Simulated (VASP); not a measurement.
# Ir2Rh (P-3m1) in VASP: a series of runs

The runs below take Ir2Rh through relaxation of shape and atoms at fixed volume, with PBE.

All numbers are computed with VASP 6.6.1; they aren't measurements. Logs are shortened: lines on timing, memory, paths and dates and some standing lists are left out, and cuts for length are marked.

## Step 1: The cell of the first run

It takes space group P-3m1 (No. 164, trigonal). The conventional cell has a = 2.643 Å, b = 2.643 Å, c = 6.471 Å, α = 90.00°, β = 90.00°, γ = 120.00°. Within 3.5 Å of Ir (site symmetry 3m) lie 3 Rh at 2.64 Å and 9 Ir at 2.64 to 2.65 Å. Within 3.5 Å of Rh (site symmetry -3m) lie 6 Ir at 2.64 Å and 6 Rh at 2.64 Å.

## Step 2: Relaxation of shape and atoms at fixed volume, PBE (13.05 Å³/atom)

INCAR reads:

```
SYSTEM = Ir2Rh
PREC = Accurate
ENCUT = 600
EDIFF = 1E-6
ISMEAR = 0
SIGMA = 0.1
LREAL = .False.
LASPH = .True.
NELM = 60
ALGO = Fast
ISIF = 4
LWAVE = .False.
LCHARG = .False.
GGA = PE
IBRION = 2
NSW = 50
EDIFFG = -0.01
```

KPOINTS reads:

```
Automatic mesh
0
Gamma
  18 18 8
  0 0 0
```

POSCAR reads:

```
Ir2Rh
1.0
    2.6429012507      0.0000000000      0.0000000000
   -1.3214506253      2.2888196228      0.0000000000
    0.0000000000      0.0000000000      6.4714219547
Ir Rh
2 1
Direct
    0.3333333333      0.6666666667      0.6669292351
    0.6666666667      0.3333333333      0.3330707649
    0.0000000000      0.0000000000      0.0000000000
```

Potentials or basis: VASP PAW PBE potentials, release 64 (Ir, Rh_pv).

On the command line:

```console
> cat potpaw_PBE.64/Ir/POTCAR potpaw_PBE.64/Rh_pv/POTCAR > POTCAR
> mpirun -np 1 vasp_std > vasp.out
```

OUTCAR:

```text
SYSTEM = Ir2Rh
   PREC = Accurate
   ENCUT = 600
   EDIFF = 1E-6
   ISMEAR = 0
   LREAL = .False.
   LASPH = .True.
   NELM = 60
   ISIF = 4
   GGA = PE
   IBRION = 2
   NSW = 50
   EDIFFG = -0.01

 ion  position               nearest neighbor table
   1  0.333  0.667  0.667-   3 2.64   3 2.64   3 2.64   2 2.65   2 2.65   2 2.65
   2  0.667  0.333  0.333-   3 2.64   3 2.64   3 2.64   1 2.65   1 2.65   1 2.65
   3  0.000  0.000  0.000-   1 2.64   2 2.64   1 2.64   2 2.64   2 2.64   1 2.64

  LATTYP: Found a hexagonal cell.
 ALAT       =     2.6429012507
 C/A-ratio  =     2.4486052791

  Lattice vectors:

 A1 = (   2.6429012507,   0.0000000000,   0.0000000000)
 A2 = (  -1.3214506253,   2.2888196228,   0.0000000000)
 A3 = (   0.0000000000,   0.0000000000,   6.4714219547)

Analysis of symmetry for initial positions (statically):
=====================================================================
 Subroutine PRICEL returns:
 Original cell was already a primitive cell.

 Routine SETGRP: Setting up the symmetry group for a
 hexagonal supercell.

 Subroutine GETGRP returns: Found 12 space group operations
 (whereof 12 operations were pure point group operations)
 out of a pool of 24 trial point group operations.

The static configuration has the point symmetry D_3d.

Analysis of symmetry for dynamics (positions and initial velocities):
=====================================================================
 Subroutine PRICEL returns:
 Original cell was already a primitive cell.

 Routine SETGRP: Setting up the symmetry group for a
 hexagonal supercell.

 Subroutine GETGRP returns: Found 12 space group operations
 (whereof 12 operations were pure point group operations)
 out of a pool of 24 trial point group operations.

The dynamic configuration has the point symmetry D_3d.

 Subroutine INISYM returns: Found 12 space group operations
 (whereof 12 operations are pure point group operations),
 and found     1 'primitive' translations

----------------------------------------------------------------------------------------

                                     Primitive cell

  volume of cell :      39.1464

  direct lattice vectors                    reciprocal lattice vectors
[... 94 lines left out ...]
   NFREE  =      1    steps in history (QN), initial steepest desc. (CG)
   ISIF   =      4    stress and relaxation
   ISYM   =      2    0-nonsym 1-usesym 2-fastsym
   POTIM  = 0.5000    time-step for ionic-motion
   TEBEG  =    0.0;   TEEND  =   0.0 temperature during run
   PSTRESS=    0.0 pullay stress
   NELECT =      33.0000    total number of electrons
   NUPDOWN=      -1.0000    fix difference up-down
   EMIN   =  10.00;   EMAX   =-10.00  energy-range for DOS
   EFERMI =   0.00;   METHOD = LEGACY
   ISMEAR =     0;   SIGMA  =   0.10  broadening in eV -4-tet -1-fermi 0-gaus
   EFERMI_NEDOS =   21; number of points for ismear=-14 and -15
   IALGO  =     68    algorithm
   IMIX   =      4    mixing-type and parameters
     AMIX     =   0.40;   BMIX     =  1.00
     AMIX_MAG =   1.60;   BMIX_MAG =  1.00
  volume/ion in A,a.u.               =      13.05        88.06
  Fermi-wavevector in a.u.,A,eV,Ry     =   1.546496  2.922453 32.540362  2.391649
  Thomas-Fermi vector in A             =   2.651724
   LORBIT       =      0    0 simple, 1 ext, 2 COOP (PROOUT), +10 PAW based schemes
   GGA     = PE    functional components
   LHFCALC =     F    Hartree Fock is set to
   AEXX    =    0.0000 exact exchange contribution
   IVDW    =     0    specifies the selected vdW correction
   LEPSILON=     F    determine dielectric tensor
   LRPA    =     F    only Hartree local field effects (RPA)
 conjugate gradient relaxation of ions
 non-spin polarized calculation
 RMM-DIIS sequential band-by-band and
 Gauss-broadening in eV      SIGMA  =   0.10
  energy-cutoff  :      600.00
  volume of cell :       39.15
 maximum number of plane-waves:      1329
 NGX is ok and might be reduce to    24

--------------------------------------- Ionic step        1  -------------------------------------------

 number of electron      33.0000002 magnetization

 Free energy of the ion-electron system (eV)
  ---------------------------------------------------
  ext. energy  EPLUGINS =         0.00000000
  ---------------------------------------------------
  free energy    TOTEN  =       -24.58453725 eV

  energy without entropy =      -24.57104725  energy(sigma->0) =      -24.57779225

------------------------ aborting loop because EDIFF is reached ----------------------------------------

  FORCE on cell =-STRESS in cart. coord.  units (eV):
  Direction    XX          YY          ZZ          XY          YZ          ZX
  --------------------------------------------------------------------------------------
  -------------------------------------------------------------------------------------
  Total        9.5029327      9.5029327      9.4810298      0.0000000      0.0000000      0.0000000
  in kB      388.9340928    388.9340928    388.0376554      0.0000000      0.0000000      0.0000000
  external PRESSURE =     388.6352803 kB  Pullay stress =       0.0000000 kB
[... 61 lines left out ...]
--------------------------------------- Ionic step        3  -------------------------------------------

 number of electron      33.0000002 magnetization

 Free energy of the ion-electron system (eV)
  ---------------------------------------------------
  ext. energy  EPLUGINS =         0.00000000
  ---------------------------------------------------
  free energy    TOTEN  =       -24.58495193 eV

  energy without entropy =      -24.57137167  energy(sigma->0) =      -24.57816180

 E-fermi :  12.1871     XC(G=0): -14.4456

 val. band max:       12.1814531386   @ k =   0.2222   0.1111   0.0000
 cond. band min:      12.1896983504   @ k =   0.2222   0.1111   0.3750
 fundamental gap:      0.0082452118
 Fermi energy:        12.1871460172

 k-point     1 :       0.0000    0.0000    0.0000
  band No.  band energies     occupation
      1     -34.9893      2.00000
      2     -34.5312      2.00000
      3     -34.5312      2.00000
      4       1.0634      2.00000
      5       3.3645      2.00000
      6       5.0135      2.00000
[... 541 lines left out ...]
     19      15.3019      0.00000
     20      16.5912      0.00000

 [... further k-points ...]

------------------------ aborting loop because EDIFF is reached ----------------------------------------

  FORCE on cell =-STRESS in cart. coord.  units (eV):
  Direction    XX          YY          ZZ          XY          YZ          ZX
  --------------------------------------------------------------------------------------
  -------------------------------------------------------------------------------------
  Total        9.4880842      9.4880842      9.4780611      0.0000000     -0.0000000      0.0000000
  in kB      388.3263775    388.3263775    387.9161520      0.0000000     -0.0000000      0.0000000
  external PRESSURE =     388.1896357 kB  Pullay stress =       0.0000000 kB
[... 18 lines left out ...]
  FREE ENERGIE OF THE ION-ELECTRON SYSTEM (eV)
  ---------------------------------------------------
  free  energy   TOTEN  =       -24.5849519269 eV

  energy  without entropy=      -24.5713716738  energy(sigma->0) =      -24.57816180

 reached required accuracy - stopping structural energy minimisation
```

It took 6.4 min on 1 thread of Intel Xeon Platinum 8488C (Sapphire Rapids), shared host; peak memory 0.39 GiB.

What came out:

```yaml
Free_energy: -24.5850 eV
Energy_gained_by_relaxing: 0.1 meV/atom
Ionic_steps: 3
Pressure_after_relaxing: 38.8 GPa
```

Forces in eV/Å, atoms in the order of the input:
```
Ir   0.000  0.000  0.002
Ir   0.000  0.000 -0.002
Rh   0.000  0.000  0.000
```

Step by step:
| step | energy change (eV) | largest force (eV/Å) | pressure (GPa) | volume (Å³) |
| --- | --- | --- | --- | --- |
| 1 | 0.0000 | 0.1202 | 38.86 | 39.15 |
| 2 | -0.0002 | 0.0849 | 38.78 | 39.15 |
| 3 | -0.0004 | 0.0021 | 38.82 | 39.15 |

Final structure:
```yaml
crystal:
  lattice:
    - [2.64309, 0.00000, 0.00000]
    - [-1.32154, 2.28898, 0.00000]
    - [0.00000, 0.00000, 6.47052]
  atoms:
    - { symbol: Ir, position: [0.33333, 0.66667, 0.66746] }
    - { symbol: Ir, position: [0.66667, 0.33333, 0.33254] }
    - { symbol: Rh, position: [0.00000, 0.00000, 0.00000] }
```

Caveat: the highest band is partly filled, so the run has too few bands; spin-orbit coupling is left out, which moves the levels of the heavy elements.

## Step 3: Relaxation of shape and atoms at fixed volume, PBE (13.48 Å³/atom)

This run uses another cell than the first one, of 13.48 Å³/atom.

INCAR reads:

```
  PREC = Accurate
  ENCUT = 600
  EDIFF = 1E-6
  ISMEAR = 0
  SIGMA = 0.1
  LREAL = F
  LASPH = T
  NELM = 80
  ALGO = Fast
  ISIF = 4
  LWAVE = F
  LCHARG = F
  GGA = PE
  IBRION = 2
  NSW = 50
  EDIFFG = -0.01
```

KPOINTS reads:

```
Automatic mesh
0
Gamma
  18 18 8
```

POSCAR reads:

```
Ir2Rh
1.0
    2.6713697118      0.0000000000      0.0000000000
   -1.3356848559      2.3134740333      0.0000000000
    0.0000000000      0.0000000000      6.5430472566
Ir Rh
2 1
Direct
    0.3333333333      0.6666666667      0.6665768724
    0.6666666667      0.3333333333      0.3334231276
    0.0000000000      0.0000000000      0.0000000000
```

Potentials or basis: VASP PAW PBE potentials, release 64 (Ir, Rh_pv).

On the command line:

```console
> cat potpaw_PBE.64/Ir/POTCAR potpaw_PBE.64/Rh_pv/POTCAR > POTCAR
> mpirun -np 1 vasp_std > vasp.out
```

Run time: 6.7 min. Hardware: 1 thread of Intel Xeon Platinum 8488C (Sapphire Rapids), shared host; peak memory 0.42 GiB.

The run converged. Its results:

```
Free energy               : -24.8349 eV
Energy gained by relaxing : 0.1 meV/atom
Ionic steps               : 3
Pressure after relaxing   : 23.6 GPa
```

The path:
```csv
step,energy change (eV),largest force (eV/Å),pressure (GPa),volume (Å³)
1,0.0000,0.1141,23.63,40.44
2,-0.0003,0.0539,23.54,40.44
3,-0.0004,0.0008,23.57,40.44
```

Final structure:
```
Ir Rh
1.0
     2.67160    0.00000    0.00000
    -1.33580    2.31367    0.00000
     0.00000    0.00000    6.54192
Ir Rh
2 1
Cartesian
  0.0000 1.5424 4.3645
  1.3358 0.7712 2.1775
  0.0000 0.0000 0.0000
```

Levels at points of the mesh, in eV from the Fermi level:
```csv
k point,band 13,band 14,band 15,band 16,band 17,band 18,band 19,band 20
"(0.00, 0.00, 0.00)",-3.32,-3.13,-3.12,-1.19,-1.19,-0.38,-0.38,-0.06
"(0.50, 0.00, 0.00)",-2.89,0.48,0.92,1.19,1.35,1.54,2.22,3.09
"(0.00, 0.00, 0.50)",-3.18,-3.18,-1.38,-1.38,-1.28,-1.28,-0.32,0.87
"(0.50, 0.00, 0.50)",-0.79,-0.52,-0.34,0.52,0.82,1.21,1.39,3.87
```

Caveat: the highest band is partly filled, so the run has too few bands; spin-orbit coupling is left out, which moves the levels of the heavy elements.
